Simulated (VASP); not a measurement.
# W3C in VASP: further runs, part 2 of 2

VASP 6.6.1. The steps go on from the part before.

## (4) Single point, PBEsol

The input, INCAR:

```
ALGO = Normal
DIPOL = 0.5 0.5 0.363
EDIFF = 1E-7
ENCUT = 520
GGA = PS
IDIPOL = 3
ISIF = 2
ISMEAR = 0
LASPH = T
LCHARG = F
LDIPOL = T
LREAL = F
LWAVE = F
NBANDS = 31
NELM = 100
PREC = Accurate
SIGMA = 0.1
```

The input, KPOINTS:

```
k-points
0
Gamma
  10 10 1
```

The input, POSCAR:

```
W3C
1.0
    2.7317561349      0.0000000000      0.0000000000
   -0.9105853783      2.5755243833      0.0000000000
    0.0000000000      0.0000000000     21.3158546942
W C
3 1
Direct
    0.5000000000      0.5000000000      0.1876537468
    0.0000000000      0.0000000000      0.2888907691
    0.5000000000      0.5000000000      0.3901253228
    0.8333333333      0.8333333333      0.5838778164
```

Potentials or basis: VASP PAW PBE potentials, release 64 (W_sv, C).

Launch:

```sh
$ cat potpaw_PBE.64/W_sv/POTCAR potpaw_PBE.64/C/POTCAR > POTCAR
$ mpirun -np 1 vasp_std > vasp.out
```

OUTCAR:

```text
EDIFF = 1E-7
   ENCUT = 520
   GGA = PS
   ISIF = 2
   ISMEAR = 0
   LASPH = T
   LREAL = F
   NELM = 100
   PREC = Accurate

 ion  position               nearest neighbor table
   1  0.500  0.500  0.188-   2 2.67   2 2.67   2 3.10   2 3.10
   2  0.000  0.000  0.289-   3 2.67   3 2.67   1 2.67   1 2.67   3 3.10   3 3.10   1 3.10   1 3.10

   3  0.500  0.500  0.390-   2 2.67   2 2.67   2 3.10   2 3.10
   4  0.833  0.833  0.584-

  LATTYP: Found a base centered orthorhombic cell.
 ALAT       =     3.1543602796
[... 1023 lines left out ...]
  -------------------------------------------------------------------------------------
  Total       -6.9927069     -7.4459145     -0.8376743     -0.6409324      0.0218011      0.0154157
  in kB      -74.7042933    -79.5459884     -8.9490190     -6.8471909      0.2329052      0.1646889
  external PRESSURE =     -54.3997669 kB  Pullay stress =       0.0000000 kB

 VOLUME and BASIS-vectors are now :
 -----------------------------------------------------------------------------
  energy-cutoff  :      520.00
  volume of cell :      149.97
      direct lattice vectors                 reciprocal lattice vectors
     2.731756135  0.000000000  0.000000000     0.366064887  0.129423482  0.000000000
    -0.910585378  2.575524383  0.000000000     0.000000000  0.388270446  0.000000000
     0.000000000  0.000000000 21.315854694     0.000000000  0.000000000  0.046913437

 POSITION                                       TOTAL-FORCE (eV/Angst)
 -----------------------------------------------------------------------------------
      0.91059      1.28776      4.00000         0.000108      0.000153     -0.066279
      0.00000      0.00000      6.15795        -0.001128     -0.001596      0.030841
      0.91059      1.28776      8.31585        -0.002226     -0.003147      0.283217
      1.51764      2.14627     12.44585         0.003245      0.004590     -0.247778
 -----------------------------------------------------------------------------------
    total drift:                               -0.000012     -0.000016     -0.000076

  FREE ENERGIE OF THE ION-ELECTRON SYSTEM (eV)
  ---------------------------------------------------
  free  energy   TOTEN  =       -40.9846574140 eV

  energy  without entropy=      -40.9607410606  energy(sigma->0) =      -40.97269924

 vacuum level on the upper side and lower side of the slab         6.371         5.342
```

OSZICAR:

```text
N       E                     dE             d eps       ncg     rms          rms(c)
DAV:   1     0.497419001074E+03    0.49742E+03   -0.28278E+04  2258   0.141E+03
DAV:   2    -0.238331367456E+02   -0.52125E+03   -0.50762E+03  2299   0.432E+02
DAV:   3    -0.429786609877E+02   -0.19146E+02   -0.18219E+02  2442   0.841E+01
[... 33 lines left out ...]
DAV:  37    -0.409846558828E+02   -0.43482E-06   -0.86083E-07  2017   0.538E-03    0.826E-03
DAV:  38    -0.409846564327E+02   -0.54993E-06   -0.70646E-07  2106   0.512E-03    0.329E-03
DAV:  39    -0.409846569158E+02   -0.48308E-06   -0.16266E-07  1451   0.196E-03    0.123E-03
DAV:  40    -0.409846573339E+02   -0.41813E-06   -0.48022E-08  1333   0.103E-03    0.856E-04
DAV:  41    -0.409846574140E+02   -0.80062E-07   -0.14063E-08  1136   0.555E-04
   1 F= -.40984657E+02 E0= -.40972699E+02  d E =-.239164E-01
```

stdout:

```text
POSCAR found type information on POSCAR W C
 POSCAR found :  2 types and       4 ions
 scaLAPACK will be used
 -----------------------------------------------------------------------------
|                                                                             |
|                                                                             |
|     You enforced a specific xc type in the INCAR file but a different       |
|     I HOPE YOU KNOW WHAT YOU ARE DOING!                                     |
|                                                                             |
 -----------------------------------------------------------------------------

 LDA part: xc-table for (Slater+PW92), standard interpolation
 POSCAR, INCAR and KPOINTS ok, starting setup
 FFT: planning ... GRIDC
 FFT: planning ... GRID_SOFT
 FFT: planning ... GRID
 WAVECAR not read
 entering main loop
```

Wall time 9.5 min (1 thread of Intel Xeon 8259CL, shared host); peak memory 0.31 GiB.

Results:

* Free energy: -40.9847 eV
* Largest force: 0.283 eV/Å
* Band gap on the k mesh: zero (bands 23 and 24 overlap by 1.48 eV)

Forces on the atoms (eV/Å):
```
W    0.000  0.000 -0.066
W   -0.001 -0.002  0.031
W   -0.002 -0.003  0.283
C    0.003  0.005 -0.248
```

Levels at points of the mesh, in eV from the Fermi level:
```
           k point  band 20  band 21  band 22  band 23  band 24  band 25  band 26  band 27
(0.00, 0.00, 0.00)    -1.32    -1.28    -1.00    -0.61    -0.30     1.05     1.86     2.10
(0.50, 0.00, 0.00)    -2.22    -1.51     0.02     0.56     1.52     1.56     2.26     2.29
(0.50, 0.50, 0.00)    -1.84    -0.04     0.42     0.73     0.79     1.19     1.64     2.42
```

Caveat: the PAW data sets were made with another functional, which shifts forces and pressure a little; spin-orbit coupling is left out, which moves the levels of the heavy elements.

## (5) Single point, PBEsol

The input, INCAR:

```
SYSTEM = W3C
ALGO     = Normal         ! electronic algorithm
DIPOL    = 0.5 0.5 0.339
EDIFF    = 1E-6           ! SCF threshold, eV
ENCUT    = 520            ! plane-wave cutoff, eV
GGA      = PS             ! functional
IDIPOL   = 3            
ISIF     = 2              ! what is computed and relaxed
ISMEAR   = 0              ! smearing method
LASPH    = .TRUE.         ! aspherical terms in the spheres
LCHARG   = .FALSE.        ! write CHGCAR
LDIPOL   = .TRUE.       
LREAL    = .FALSE.        ! projectors in reciprocal space
LWAVE    = .FALSE.        ! write WAVECAR
NBANDS   = 31             ! bands
NELM     = 60             ! most SCF steps
PREC     = Accurate       ! precision mode
SIGMA    = 0.1            ! smearing width, eV
```

The input, KPOINTS:

```
k-points
0
G
  10 10 1
  0 0 0
```

POSCAR, as its differences from that of step 4:

```diff
@@ -11,2 +11,2 @@
     0.5000000000      0.5000000000      0.3901253228
-    0.8333333333      0.8333333333      0.5838778164
+    0.6666666667      0.6666666667      0.4905200774
```

Launch:

```sh
$ cat potpaw_PBE.64/W_sv/POTCAR potpaw_PBE.64/C/POTCAR > POTCAR
$ mpirun -np 1 vasp_std > vasp.out
```

Run time: 7.2 min. Hardware: 1 thread of Intel Xeon 8259CL, shared host; peak memory 0.31 GiB.

It converged, with:

```
Free energy            : -43.9642 eV
Largest force          : 3.737 eV/Å
Band gap on the k mesh : zero (bands 23 and 24 overlap by 1.52 eV)
```

Forces in eV/Å, atoms in the order of the input:
```
W    0.046  0.065  0.226
W   -0.106 -0.150 -1.179
W   -0.095 -0.135  3.734
C    0.156  0.220 -2.780
```

Levels at points of the mesh, in eV from the Fermi level:
| k point | band 19 | band 20 | band 21 | band 22 | band 23 | band 24 | band 25 | band 26 | band 27 | band 28 |
| --- | --- | --- | --- | --- | --- | --- | --- | --- | --- | --- |
| (0.00, 0.00, 0.00) | -2.13 | -1.39 | -1.29 | -0.92 | -0.61 | 0.46 | 1.72 | 1.85 | 1.96 | 2.22 |
| (0.50, 0.00, 0.00) | -3.15 | -2.08 | -1.49 | -0.06 | 0.76 | 1.71 | 1.82 | 2.27 | 2.49 | 2.91 |
| (0.50, 0.50, 0.00) | -2.96 | -1.95 | -0.44 | -0.27 | 1.01 | 1.04 | 1.54 | 2.34 | 3.08 | 3.75 |

Caveat: the PAW data sets were made with another functional, which shifts forces and pressure a little; spin-orbit coupling is left out, which moves the levels of the heavy elements.

## (6) Summary

```tsv
cell	gap on the mesh (eV)	largest force (eV/Å)
as given, atomic positions A	none	3.93
as given, atomic positions B	none	2.02
as given, atomic positions C	none	0.28
as given, atomic positions D	none	3.74
```

Alike in all rows: task single point; level PBEsol; potentials or basis VASP PAW PBE potentials, release 64 (W_sv, C); no spin polarisation; k mesh 10 × 10 × 1; cutoff (eV) 520; smearing gaussian 0.1 eV.

Caveats: the PAW data sets were made with another functional, which shifts forces and pressure a little; spin-orbit coupling is left out, which moves the levels of the heavy elements.

Absolute energies hang on the potentials; compare differences alone.
